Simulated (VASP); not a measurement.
Wanted: the native input for a VASP 6.6.1 run.

| Item | Value |
| --- | --- |
| Task | single point |
| Functional | PBE |
| Potentials or basis | VASP PAW PBE potentials, release 64 (Mn_pv, O) |
| Cutoff | 520 eV |
| k mesh | 12 × 12 × 8 |
| Occupations | gaussian, width 0.1 eV |
| Spin | no spin polarisation |
| Dipole correction | no |
| Further INCAR settings | ALGO = Normal; EDIFF = 1e-06; NBANDS = 27 |

The structure of MnO lies in POSCAR:

```
MnO
1.0
    3.3717009293      0.0000000000      0.0000000000
   -1.6858504646      2.9199786587      0.0000000000
    0.0000000000      0.0000000000      5.3855000000
Mn O
2 2
Direct
    0.3333333333      0.6666666667      0.0109600000
    0.6666666667      0.3333333333      0.5109600000
    0.3333333333      0.6666666667      0.3754700000
    0.6666666667      0.3333333333      0.8754700000
```

These files were run (other wordings do the same):

INCAR

```
SYSTEM = MnO
  PREC = Accurate
  ENCUT = 520
  EDIFF = 1E-6
  ISMEAR = 0
  SIGMA = 0.1
  LREAL = .FALSE.
  LASPH = .TRUE.
  NELM = 60
  ALGO = Normal
  ISIF = 2
  LWAVE = .FALSE.
  LCHARG = .FALSE.
  GGA = PE
  NBANDS = 27
```

KPOINTS

```
Automatic mesh
0
G
  12 12 8
  0 0 0
```

Potentials or basis: VASP PAW PBE potentials, release 64 (Mn_pv, O).

Run with:

```console
$ cat potpaw_PBE.64/Mn_pv/POTCAR potpaw_PBE.64/O/POTCAR > POTCAR
$ mpirun -np 1 vasp_std > vasp.out
```

Results of the run:

```yaml
Pressure: -28.8 GPa
Largest_force: 0.261 eV/Å
Band_gap_on_the_k_mesh: zero (band 19 reaches 5.59 eV, above the bottom of band 20 at 4.92 eV)
```

Caveat: the run has no spin polarisation; semilocal functionals often make such compounds metallic where correlation or magnetic order opens a gap, which also shifts bond lengths.

It took 52 s on 1 thread of Intel(R) Xeon(R) 6975P-C (Granite Rapids) (shared host), peak memory 0.24 GiB.
